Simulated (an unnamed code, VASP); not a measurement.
**One calculation of P2Se2O, two programs**

File INCAR:

```
SYSTEM = P2Se2O
PREC = Accurate
ENCUT = 520
EDIFF = 1E-6
ISMEAR = 0
SIGMA = 0.1
LREAL = .False.
LASPH = .True.
NELM = 150
ALGO = Normal
ISIF = 2
LWAVE = .False.
LCHARG = .True.
ISPIN = 2
MAGMOM = 0 0 0 0 1
LORBIT = 11
GGA = PE
IVDW = 12
LELF = .True.
LVHAR = .True.
NBANDS = 26
```

Contents of KPOINTS:

```
Automatic mesh
0
Gamma
  6 6 4
  0 0 0
```

POSCAR

```
P2Se2O
1.0
    4.4334214300      0.0000000000      0.0000000000
   -2.2167107100      3.8394555800      0.0000000000
    0.0000000000      0.0000000000      6.4477521500
P Se O
2 2 1
Direct
    0.6666666700      0.3333333300      0.6611401300
    0.6666666700      0.3333333300      0.3388598700
    0.0000000000      0.0000000000      0.5000000000
    0.3333333300      0.6666666700      0.5000000000
    0.0000000000      0.0000000000      0.0000000000
```

Input for the unnamed code:

```yaml
crystal:
  lattice:
    - [4.43342143, 0.0, 0.0]
    - [-2.21671071, 3.83945558, 0.0]
    - [0.0, 0.0, 6.44775215]
  atoms:
    - { symbol: P, position: [0.66666667, 0.33333333, 0.66114013] }
    - { symbol: P, position: [0.66666667, 0.33333333, 0.33885987] }
    - { symbol: Se, position: [0.0, 0.0, 0.5] }
    - { symbol: Se, position: [0.33333333, 0.66666667, 0.5] }
    - { symbol: O, position: [0.0, 0.0, 0.0], spin: 1.0 }
basis:
  ecutwfc: 420
kpoints:
  mp_grid: { grid: [6, 6, 4] }
hamiltonian:
  xc: pbe
  dispersion: d3bj
scf:
  occupations: { method: gaussian, width: 0.1 }
  lower_state_search: "off"
output:
  forces: true
  stress: true
  eigenvalues: true
  populations: true
magnetization:
  spin_polarized: true
```

Alike in both runs: task single point; functional PBE; dispersion D3(BJ); k mesh 6 × 6 × 4; occupations gaussian, width 0.1 eV; collinear spin.

|  | VASP | unnamed code |
| --- | --- | --- |
| version | VASP 6.6.1 | unnamed code |
| potentials or method | VASP PAW PBE potentials, release 64 (P, Se, O) | scalar-relativistic, plane waves, PAW |
| plane-wave cutoff (eV) | 520 | 420 |
| valence electrons in the cell | 28 | 48 |

|  | VASP | unnamed code | unnamed code less VASP |
| --- | --- | --- | --- |
| gap on the k mesh at the Fermi level (eV) | none | none | - |
| pressure (GPa) | 5.6 | 6.4 | +0.81 |
| traceless stress, the component that is largest in VASP (GPa) | -7.66 | -7.06 | +0.602 |
| rms of the force components (eV/Å) | 0.617 | 0.601 | -0.0152 |
| net moment per atom (μB) | 0.00 | 0.31 | +0.304 |
| size of the moment on the site where the two differ most (μB) | 0.13 | 1.45 | +1.322 |

The net moments are unlike, so the other rows may belong to different states. Site moments also hang on the region over which each program counts them. Atom by atom the forces differ by 0.015 eV/Å (rms over components). A gap of «none» marks a metal or a gap that the smearing closes. VASP's potentials hold 28 valence electrons a cell and the unnamed code's 48, so a difference there can come from the potentials and not from the codes.

Run times:

|  | unnamed code | VASP |
| --- | --- | --- |
| wall time | 24 s | not given |
| run on | 1 thread | 1 core |
| processor | Intel Xeon at 2.7 GHz | AMD EPYC 9R45 (Zen 5) |
| launch command | `dft run input.yaml --threads 1 --pin off --max-ram 2560MiB --backend cpu --events-out ev --progress --plain --runs-dir out` | `mpirun -np 1 vasp_std > vasp.out` |

Each run was timed once on a shared host, so it is rough. A time includes anything else that the run computed. The unnamed code was a development build. These times show the scale of the cost.
